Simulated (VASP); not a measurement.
# TiCo (Pm-3m) in VASP: further runs

TiCo is run at these levels: PBE; tasks: single point.

All numbers are computed with VASP 6.6.1; they aren't measurements. Logs are shortened: lines on timing, memory, paths and dates and some standing lists are left out, and cuts for length are marked.

### Step 1. The cell of the first run

The structure is cubic, space group Pm-3m (No. 221). Conventional cell: a = 3.035 Å, b = 3.035 Å, c = 3.035 Å, α = 90.00°, β = 90.00°, γ = 90.00°. Within 3.5 Å of Ti (site symmetry m-3m) lie 8 Co at 2.63 Å and 6 Ti at 3.04 Å. Within 3.5 Å of Co (site symmetry m-3m) lie 8 Ti at 2.63 Å and 6 Co at 3.04 Å.

### Step 2. Single point, PBE, collinear spin, ferrimagnetic start (13.98 Å³/atom)

Contents of INCAR:

```
SYSTEM = TiCo
PREC     = Accurate       ! precision mode
ENCUT    = 520            ! plane-wave cutoff, eV
EDIFF    = 1E-6           ! SCF threshold, eV
ISMEAR   = -1             ! smearing method
SIGMA    = 0.03           ! smearing width, eV
LREAL    = .False.        ! projectors in reciprocal space
LASPH    = .True.         ! aspherical terms in the spheres
NELM     = 150            ! most SCF steps
ALGO     = Normal         ! electronic algorithm
ISIF     = 2              ! what is computed and relaxed
LWAVE    = .False.        ! write WAVECAR
LCHARG   = .True.         ! write CHGCAR
ISPIN    = 2              ! spin polarisation
MAGMOM   = -1 2           ! initial moments
LORBIT   = 11             ! projections on sites
LMAXMIX  = 4              ! l up to which the mixer works
GGA      = PE             ! functional
LELF     = .True.         ! ELF
LVHAR    = .True.       
NBANDS   = 22             ! bands
```

Contents of KPOINTS:

```
regular mesh
0
Gamma
  13 13 13
  0 0 0
```

Contents of POSCAR:

```
TiCo
1.0
    3.0350723313      0.0000000000      0.0000000000
    0.0000000000      3.0350723313      0.0000000000
    0.0000000000      0.0000000000      3.0350723313
Ti Co
1 1
Direct
    0.0000000000      0.0000000000      0.0000000000
    0.5000000000      0.5000000000      0.5000000000
```

Potentials or basis: VASP PAW PBE potentials, release 64 (Ti_sv, Co).

Run with:

```console
$ cat potpaw_PBE.64/Ti_sv/POTCAR potpaw_PBE.64/Co/POTCAR > POTCAR
$ mpirun -np 1 vasp_std > vasp.out
```

OUTCAR:

```text
SYSTEM = TiCo
   PREC = Accurate
   ENCUT = 520
   EDIFF = 1E-6
   ISMEAR = -1
   LREAL = .False.
   LASPH = .True.
   NELM = 150
   ISIF = 2
   ISPIN = 2
   LORBIT = 11
   GGA = PE

 ion  position               nearest neighbor table
   1  0.000  0.000  0.000-   2 2.63   2 2.63   2 2.63   2 2.63   2 2.63   2 2.63   2 2.63   2 2.63

   2  0.500  0.500  0.500-   1 2.63   1 2.63   1 2.63   1 2.63   1 2.63   1 2.63   1 2.63   1 2.63

  LATTYP: Found a simple cubic cell.
 ALAT       =     3.0350723313

  Lattice vectors:

 A1 = (   3.0350723313,   0.0000000000,   0.0000000000)
 A2 = (   0.0000000000,   3.0350723313,   0.0000000000)
 A3 = (   0.0000000000,   0.0000000000,   3.0350723313)

Analysis of symmetry for initial positions (statically):
=====================================================================
 Subroutine PRICEL returns:
 Original cell was already a primitive cell.

 Routine SETGRP: Setting up the symmetry group for a
 simple cubic supercell.

 Subroutine GETGRP returns: Found 48 space group operations
 (whereof 48 operations were pure point group operations)
 out of a pool of 48 trial point group operations.

The static configuration has the point symmetry O_h .

Analysis of symmetry for dynamics (positions and initial velocities):
=====================================================================
 Subroutine PRICEL returns:
 Original cell was already a primitive cell.

 Routine SETGRP: Setting up the symmetry group for a
 simple cubic supercell.

 Subroutine GETGRP returns: Found 48 space group operations
 (whereof 48 operations were pure point group operations)
 out of a pool of 48 trial point group operations.

The dynamic configuration has the point symmetry O_h .

Analysis of structural, dynamic, and magnetic symmetry:
=====================================================================
 Subroutine PRICEL returns:
 Original cell was already a primitive cell.

 Routine SETGRP: Setting up the symmetry group for a
 simple cubic supercell.

 Subroutine GETGRP returns: Found 48 space group operations
 (whereof 48 operations were pure point group operations)
 out of a pool of 48 trial point group operations.

The overall configuration has the point symmetry O_h .

 Subroutine INISYM returns: Found 48 space group operations
 (whereof 48 operations are pure point group operations),
 and found     1 'primitive' translations

----------------------------------------------------------------------------------------

                                     Primitive cell

  volume of cell :      27.9581

  direct lattice vectors                    reciprocal lattice vectors
     3.035072331  0.000000000  0.000000000     0.329481439  0.000000000  0.000000000
     0.000000000  3.035072331  0.000000000     0.000000000  0.329481439  0.000000000
     0.000000000  0.000000000  3.035072331     0.000000000  0.000000000  0.329481439

  length of vectors
     3.035072331  3.035072331  3.035072331     0.329481439  0.329481439  0.329481439

  position of ions in fractional coordinates (direct lattice)
     0.000000000  0.000000000  0.000000000
     0.500000000  0.500000000  0.500000000

  ion indices of the primitive-cell ions
   primitive index   ion index
                 1           1
                 2           2

----------------------------------------------------------------------------------------

 KPOINTS: regular mesh

Automatic generation of k-mesh.
 Grid dimensions read from file:
 generate k-points for:   13   13   13

 Generating k-lattice:

  Cartesian coordinates                     Fractional coordinates (reciprocal lattice)
     0.025344726  0.000000000  0.000000000     0.076923077  0.000000000  0.000000000
     0.000000000  0.025344726  0.000000000     0.000000000  0.076923077  0.000000000
     0.000000000  0.000000000  0.025344726     0.000000000  0.000000000  0.076923077

  Length of vectors
     0.025344726  0.025344726  0.025344726

  Shift w.r.t. Gamma in fractional coordinates (k-lattice)
     0.000000000  0.000000000  0.000000000

 Subroutine IBZKPT returns following result:
 ===========================================

 Found     84 irreducible k-points:

 Following reciprocal coordinates:
            Coordinates               Weight
  0.000000  0.000000  0.000000      1.000000
  0.076923  0.000000  0.000000      6.000000
  0.153846  0.000000  0.000000      6.000000
  0.230769  0.000000  0.000000      6.000000
  0.307692  0.000000  0.000000      6.000000
  0.384615  0.000000  0.000000      6.000000
[... 16 lines left out ...]
  0.307692  0.307692  0.000000     12.000000
  0.384615  0.307692  0.000000     24.000000
 [... further k-points ...]
   k-points           NKPTS =     84   k-points in BZ     NKDIM =     84   number of bands    NBANDS=     22
   number of dos      NEDOS =    301   number of ions     NIONS =      2
   total plane-waves  NPLWV =  13824
   dimension x,y,z NGX =    24 NGY =   24 NGZ =   24
   dimension x,y,z NGXF=    48 NGYF=   48 NGZF=   48
   ions per type =               1   1
   NGX,Y,Z   is equivalent  to a cutoff of  13.15, 13.15, 13.15 a.u.
   NGXF,Y,Z  is equivalent  to a cutoff of  26.29, 26.29, 26.29 a.u.
 SYSTEM =  TiCo
   PREC   = accura    normal or accurate (medium, high low for compatibility)
   ISTART =      0    job   : 0-new  1-cont  2-samecut
   ICHARG =      2    charge: 1-file 2-atom 10-const
   ISPIN  =      2    spin polarized calculation?
   LNONCOLLINEAR =      F non collinear calculations
   LSORBIT =      F    spin-orbit coupling
   LASPH  =      T    aspherical Exc in radial PAW
   ENCUT  =  520.0 eV  38.22 Ry    6.18 a.u.   5.64  5.64  5.64*2*pi/ulx,y,z
   NELM   =    150;   NELMIN=  2; NELMDL= -5     # of ELM steps
   EDIFF  = 0.1E-05   stopping-criterion for ELM
   LREAL  =      F    real-space projection
   EDIFFG = 0.1E-04   stopping-criterion for IOM
   NSW    =      0    number of steps for IOM
   IBRION =     -1    ionic relax: 0-MD 1-quasi-New 2-CG
   NFREE  =      0    steps in history (QN), initial steepest desc. (CG)
   ISIF   =      2    stress and relaxation
   ISYM   =      2    0-nonsym 1-usesym 2-fastsym
   POTIM  = 0.5000    time-step for ionic-motion
   TEBEG  =    0.0;   TEEND  =   0.0 temperature during run
   PSTRESS=    0.0 pullay stress
   NELECT =      21.0000    total number of electrons
   NUPDOWN=      -1.0000    fix difference up-down
   EMIN   =  10.00;   EMAX   =-10.00  energy-range for DOS
   EFERMI =   0.00;   METHOD = LEGACY
   ISMEAR =    -1;   SIGMA  =   0.03  broadening in eV -4-tet -1-fermi 0-gaus
   EFERMI_NEDOS =   21; number of points for ismear=-14 and -15
   IALGO  =     38    algorithm
   IMIX   =      4    mixing-type and parameters
     AMIX     =   0.40;   BMIX     =  1.00
     AMIX_MAG =   1.60;   BMIX_MAG =  1.00
  volume/ion in A,a.u.               =      13.98        94.34
  Fermi-wavevector in a.u.,A,eV,Ry     =   1.488146  2.812188 30.131171  2.214579
  Thomas-Fermi vector in A             =   2.601218
   LORBIT       =     11    0 simple, 1 ext, 2 COOP (PROOUT), +10 PAW based schemes
   GGA     = PE    functional components
   LHFCALC =     F    Hartree Fock is set to
   AEXX    =    0.0000 exact exchange contribution
   IVDW    =     0    specifies the selected vdW correction
   LEPSILON=     F    determine dielectric tensor
   LRPA    =     F    only Hartree local field effects (RPA)
 spin polarized calculation
  energy-cutoff  :      520.00
  volume of cell :       27.96
 maximum number of plane-waves:       772
 NGX is ok and might be reduce to    24

 number of electron      21.0000005 magnetization       0.8828896

 Free energy of the ion-electron system (eV)
  ---------------------------------------------------
  ext. energy  EPLUGINS =         0.00000000
  ---------------------------------------------------
  free energy    TOTEN  =       -15.64411715 eV

  energy without entropy =      -15.63973642  energy(sigma->0) =      -15.64192678

 E-fermi :   9.3037     XC(G=0): -12.3176

 val. band max:        9.2796791994   @ k =   0.3846   0.1538   0.0000
 cond. band min:       9.3040916576   @ k =   0.4615   0.1538   0.0769
 fundamental gap:      0.0244124583
 Fermi energy:         9.3037464337

 spin component 1

 k-point     1 :       0.0000    0.0000    0.0000
  band No.  band energies     occupation
      1     -47.9092      1.00000
      2     -24.0134      1.00000
      3     -24.0134      1.00000
      4     -24.0134      1.00000
      5       1.8375      1.00000
      6       5.3363      1.00000
[... 14 lines left out ...]
     21      27.6137      0.00000
     22      29.8764      0.00000
[... 552 lines left out ...]
  band No.  band energies     occupation
      1     -47.8711      1.00000
      2     -24.2082      1.00000
      3     -24.1553      1.00000
      4     -23.9817      1.00000
      5       4.9029      1.00000
      6       5.7534      1.00000
[... 14 lines left out ...]
     21      25.9519      0.00000
     22      28.2288      0.00000

 [... further k-points ...]

 spin component 2

 k-point     1 :       0.0000    0.0000    0.0000
  band No.  band energies     occupation
      1     -47.9610      1.00000
      2     -24.0665      1.00000
      3     -24.0665      1.00000
      4     -24.0665      1.00000
      5       1.8064      1.00000
      6       6.0622      1.00000
[... 14 lines left out ...]
     21      27.7674      0.00000
     22      29.7248      0.00000
[... 552 lines left out ...]
  band No.  band energies     occupation
      1     -47.9225      1.00000
      2     -24.2637      1.00000
      3     -24.2102      1.00000
      4     -24.0346      1.00000
      5       5.0855      1.00000
      6       6.1584      1.00000
[... 14 lines left out ...]
     21      25.8211      0.00000
     22      28.2702      0.00000

 [... further k-points ...]

------------------------ aborting loop because EDIFF is reached ----------------------------------------

  FORCE on cell =-STRESS in cart. coord.  units (eV):
  Direction    XX          YY          ZZ          XY          YZ          ZX
  --------------------------------------------------------------------------------------
  -------------------------------------------------------------------------------------
  Total       -1.3583060     -1.3583060     -1.3583060      0.0000000      0.0000000     -0.0000000
  in kB      -77.8396823    -77.8396823    -77.8396823      0.0000000      0.0000000     -0.0000000
  external PRESSURE =     -77.8396823 kB  Pullay stress =       0.0000000 kB

 VOLUME and BASIS-vectors are now :
 -----------------------------------------------------------------------------
  energy-cutoff  :      520.00
  volume of cell :       27.96
      direct lattice vectors                 reciprocal lattice vectors
     3.035072331  0.000000000  0.000000000     0.329481439  0.000000000  0.000000000
     0.000000000  3.035072331  0.000000000     0.000000000  0.329481439  0.000000000
     0.000000000  0.000000000  3.035072331     0.000000000  0.000000000  0.329481439

 POSITION                                       TOTAL-FORCE (eV/Angst)
 -----------------------------------------------------------------------------------
      0.00000      0.00000      0.00000         0.000000      0.000000      0.000000
      1.51754      1.51754      1.51754         0.000000      0.000000      0.000000
 -----------------------------------------------------------------------------------
    total drift:                                0.000000      0.000000     -0.000000

  FREE ENERGIE OF THE ION-ELECTRON SYSTEM (eV)
  ---------------------------------------------------
  free  energy   TOTEN  =       -15.6441171498 eV

  energy  without entropy=      -15.6397364182  energy(sigma->0) =      -15.64192678

 total charge

# of ion       s       p       d       tot
------------------------------------------
    1        2.237   6.164   1.818  10.219
    2        0.507   0.432   7.269   8.208
--------------------------------------------------
tot          2.744   6.597   9.086  18.427

 magnetization (x)

# of ion       s       p       d       tot
------------------------------------------
    1       -0.003  -0.015  -0.057  -0.075
    2        0.029  -0.007   1.007   1.028
--------------------------------------------------
tot          0.026  -0.022   0.950   0.953
```

It took 65 s on 1 thread of Intel Xeon 8481C, shared host; peak memory 0.21 GiB.

Results:

* Free energy: -15.6441 eV
* Pressure: -7.8 GPa
* Net moment: 0.88 μB per cell
* Site moments: Ti -0.07; Co +1.03 μB
* Valence electrons inside the program's atomic spheres: Ti 10.22; Co 8.21

Levels at points of the mesh, in eV from the Fermi level:
Spin up:
```csv
k point,band 7,band 8,band 9,band 10,band 11,band 12,band 13,band 14,band 15,band 16
"(0.00, 0.00, 0.00)",-3.97,-1.83,-1.83,-1.83,0.43,0.43,2.51,2.51,2.51,8.59
```
Spin down:
```tsv
k point	band 8	band 9	band 10	band 11	band 12	band 13
(0.00, 0.00, 0.00)	-1.22	-1.22	-1.22	1.00	1.00	2.58
```

Caveat: the cell stands under tension.

### Step 3. Single point, PBE, collinear spin, ferrimagnetic start (14.64 Å³/atom)

This run uses another cell than the first one, of 14.64 Å³/atom.

Contents of INCAR:

```
  PREC = Accurate
  ENCUT = 520
  EDIFF = 1E-6
  ISMEAR = -1
  SIGMA = 0.03
  LREAL = False
  LASPH = True
  NELM = 150
  ALGO = Normal
  ISIF = 2
  LWAVE = False
  LCHARG = True
  ISPIN = 2
  MAGMOM = -1 2
  LORBIT = 11
  LMAXMIX = 4
  GGA = PE
  LELF = True
  LVHAR = True
  NBANDS = 22
```

Contents of KPOINTS:

```
regular mesh
0
Gamma
  13 13 13
```

Contents of POSCAR:

```
TiCo
1.0
    3.0825029975      0.0000000000      0.0000000000
    0.0000000000      3.0825029975      0.0000000000
    0.0000000000      0.0000000000      3.0825029975
Ti Co
1 1
Direct
    0.0000000000      0.0000000000      0.0000000000
    0.5000000000      0.5000000000      0.5000000000
```

Potentials or basis: VASP PAW PBE potentials, release 64 (Ti_sv, Co).

Run with:

```console
$ cat potpaw_PBE.64/Ti_sv/POTCAR potpaw_PBE.64/Co/POTCAR > POTCAR
$ mpirun -np 1 vasp_std > vasp.out
```

It took 68 s on 1 thread of Intel Xeon 8481C, shared host; peak memory 0.21 GiB.

It converged, with:

```
Free energy                                           : -15.5557 eV
Pressure                                              : -13.3 GPa
Net moment                                            : 0.88 μB per cell
Site moments                                          : Ti -0.12; Co +1.10 μB
Valence electrons inside the program's atomic spheres : Ti 10.16; Co 8.14
```

Levels at points of the mesh, in eV from the Fermi level:
Spin up:
```csv
k point,band 9,band 10,band 11,band 12,band 13,band 14
"(0.00, 0.00, 0.00)",-1.79,-1.79,0.40,0.40,2.37,2.37
```
Spin down:
```tsv
k point	band 8	band 9	band 10	band 11	band 12	band 13
(0.00, 0.00, 0.00)	-1.14	-1.14	-1.14	0.96	0.96	2.41
```

Caveat: the cell stands under tension.

### Step 4. Single point, PBE, collinear spin, ferrimagnetic start (15.71 Å³/atom)

This run uses another cell than the first one, of 15.71 Å³/atom.

Contents of INCAR:

```
PREC = Accurate ; ENCUT = 520
EDIFF = 1E-6 ; ISMEAR = -1
SIGMA = 0.03 ; LREAL = F
LASPH = T ; NELM = 150
ALGO = Normal ; ISIF = 2
LWAVE = F ; LCHARG = F
ISPIN = 2 ; MAGMOM = -1 2
LORBIT = 11 ; LMAXMIX = 4
GGA = PE ; NBANDS = 22
```

KPOINTS is that of step 3.

Contents of POSCAR:

```
TiCo
1.0
    3.1554885961      0.0000000000      0.0000000000
    0.0000000000      3.1554885961      0.0000000000
    0.0000000000      0.0000000000      3.1554885961
Ti Co
1 1
Direct
    0.0000000000      0.0000000000      0.0000000000
    0.5000000000      0.5000000000      0.5000000000
```

Run with:

```console
$ cat potpaw_PBE.64/Ti_sv/POTCAR potpaw_PBE.64/Co/POTCAR > POTCAR
$ mpirun -np 1 vasp_std > vasp.out
```

It took 72 s on 1 thread of Intel Xeon 8481C, shared host; peak memory 0.22 GiB.

The run converged. Its results:

```yaml
Free_energy: -15.3357 eV
Pressure: -19.5 GPa
Net_moment: 0.88 μB per cell
Site_moments: Ti -0.20; Co +1.22 μB
Valence_electrons_inside_the_program's_atomic_spheres: Ti 10.09; Co 8.04
```

Levels at points of the mesh, in eV from the Fermi level:
Spin up:
```csv
k point,band 7,band 8,band 9,band 10,band 11,band 12,band 13,band 14,band 15,band 16
"(0.00, 0.00, 0.00)",-3.54,-1.74,-1.74,-1.74,0.37,0.37,2.18,2.18,2.18,7.85
```
Spin down:
```csv
k point,band 8,band 9,band 10,band 11,band 12,band 13
"(0.00, 0.00, 0.00)",-1.01,-1.01,-1.01,0.91,0.91,2.17
```

Caveat: the cell stands under tension.

### Step 5. The runs side by side

```tsv
cell	gap on the mesh (eV)	pressure (GPa)	moment (μB)
a = 3.035 Å, 2 atoms	none	-7.8	0.88
a = 3.083 Å, 2 atoms	none	-13.3	0.88
a = 3.155 Å, 2 atoms	none	-19.5	0.88
```

Alike in all rows: task single point; level PBE; potentials or basis VASP PAW PBE potentials, release 64 (Ti_sv, Co); spin collinear, ferrimagnetic start; k mesh 13 × 13 × 13; cutoff (eV) 520; smearing fermi-dirac 0.03 eV.

Caveats: the cell stands under tension.

Absolute energies hang on the potentials; compare differences alone.

The gap in the log of VASP goes by the Fermi energy; the results here count the filled bands.